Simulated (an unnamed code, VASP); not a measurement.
# Si: VASP beside the unnamed code

```xyz
2
Lattice="0.0000 2.7009 2.7009 2.7009 0.0000 2.7009 2.7009 2.7009 0.0000" Properties=species:S:1:pos:R:3 pbc="T T T"
Si    0.0000    0.0000    0.0000
Si    1.3505    1.3505    1.3505
```

Alike in both runs: functional LDA; k mesh 10 × 10 × 10; occupations gaussian, width 0.02 eV; no spin polarisation.

The unnamed code relaxed the structure, and its values are those at the end. VASP's run is a single point on that final structure, the one shown.

```csv
,VASP,unnamed code
version,VASP 6.6.1,unnamed code
potentials or method,"VASP PAW LDA potentials, release 64 (Si)","scalar-relativistic, plane waves, PAW"
plane-wave cutoff (eV),500,420
valence electrons in the cell,8,8
```

|  | VASP | unnamed code | unnamed code less VASP |
| --- | --- | --- | --- |
| gap on the k mesh at the Fermi level (eV) | 0.45 | 0.45 | +0.002 |
| least direct gap on the mesh (eV) | 2.53 | 2.53 | +0.002 |
| pressure (GPa) | 0.1 | 0.0 | -0.04 |

LDA's correlation is that of Perdew and Zunger in VASP and of Perdew and Wang (1992) in the unnamed code.

Run times:

|  | VASP | unnamed code |
| --- | --- | --- |
| wall time | not given | 4.2 s |
| run on | 1 core | 2 threads |
| processor | Intel Xeon 8259CL | Arm Neoverse N1 |
| launch command | `mpirun -np 1 vasp_std > vasp.out` | `dft run input.yaml --threads 2 --pin off --max-ram 5120MiB --backend cpu --events-out ev --progress --plain --runs-dir out` |

Each run was timed once on a shared host, so it is rough. The unnamed code's time covers its whole relaxation, of 4 steps. The unnamed code was a development build.
